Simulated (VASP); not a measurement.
Wanted: the native input for a VASP 6.6.1 run.

```
Task                   : single point
Functional             : RPBE
Potentials or basis    : VASP PAW PBE potentials, release 64 (Cl)
Cutoff                 : 400 eV
k mesh                 : 1 × 1 × 1
Occupations            : fermi-dirac, width 0.01 eV
Spin                   : no spin polarisation
Dipole correction      : no
Further INCAR settings : ALGO = Normal; EDIFF = 1e-06; NBANDS = 14; NELMDL = -8
```

The structure of Cl2 lies in POSCAR:

```
Cl
1.0
   12.0000000000      0.0000000000      0.0000000000
    0.0000000000     12.3000000000      0.0000000000
    0.0000000000      0.0000000000     12.6000000000
Cl
2
Direct
    0.5000000000      0.5000000000      0.4201050620
    0.5000000000      0.5000000000      0.5798949380
```

One way to write it, as run:

INCAR

```
PREC     = Accurate       # precision mode
ENCUT    = 400            # plane-wave cutoff, eV
EDIFF    = 1E-6           # SCF threshold, eV
ISMEAR   = -1             # smearing method
SIGMA    = 0.01           # smearing width, eV
LREAL    = F              # projectors in reciprocal space
LASPH    = T              # aspherical terms in the spheres
NELM     = 120            # most SCF steps
ALGO     = Normal         # electronic algorithm
ISIF     = 2              # what is computed and relaxed
LWAVE    = F              # write WAVECAR
LCHARG   = T              # write CHGCAR
GGA      = RP             # functional
LELF     = T              # ELF
LVHAR    = T            
NBANDS   = 14             # bands
GGA_COMPAT= F            
NELMDL   = -8
```

KPOINTS

```
Automatic mesh
0
Gamma
  1 1 1
```

Potentials or basis: VASP PAW PBE potentials, release 64 (Cl).

Command:

```sh
$ cat potpaw_PBE.64/Cl/POTCAR > POTCAR
$ mpirun -np 1 vasp_gam > vasp.out
```

It gave:

The largest force is 0.207 eV/Å. The gap between the frontier levels is 2.98 eV.

Caveat: the PAW data sets were made with another functional, which shifts forces and pressure a little.

It used 100 s of CPU time on 1 thread of Intel(R) Xeon(R) Processor (Emerald Rapids), with other jobs on the host.
